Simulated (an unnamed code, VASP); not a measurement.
## One calculation of AlP, two programs

```xyz
2
Lattice="0.0000 2.7255 2.7255 2.7255 0.0000 2.7255 2.7255 2.7255 0.0000" Properties=species:S:1:pos:R:3 pbc="T T T"
P     4.0882    4.0882    4.0882
Al    0.0000    0.0000    0.0000
```

Alike in both runs: task relaxation of cell and atoms; functional PBEsol; k mesh 8 × 8 × 8; occupations fermi-dirac, width 0.05 eV; no spin polarisation.

|  | VASP | unnamed code |
| --- | --- | --- |
| version | VASP 6.6.1 | unnamed code |
| potentials or method | VASP PAW PBE potentials, release 64 (P, Al), cutoff 500 eV | all-electron LAPW, scalar-relativistic |

```tsv
	VASP	unnamed code	unnamed code less VASP
relaxed volume (Å³/atom)	20.47	20.45	-0.020
relaxed cell length with the largest relative difference (Å)	3.869	3.867	-0.0013
```

VASP's potentials were made for PBE, not for PBEsol. The unnamed code ran all-electron here, and VASP with PAW potentials.

Cost of the runs:

|  | VASP | unnamed code |
| --- | --- | --- |
| wall time | not given | 20 s |
| run on | 1 core | 1 thread |
| processor | AMD EPYC 9R45 (Zen 5) | Arm Neoverse N1 |
| launch command | `mpirun -np 1 vasp_std > vasp.out` | `dft run input.yaml --threads 1 --pin off --max-ram 3072MiB --backend cpu --events-out ev --progress --plain --runs-dir out` |

Each time is that of a single run on a host shared with other jobs, which can slow it. The unnamed code's time covers its whole relaxation, of 4 steps. The unnamed code was a development build.
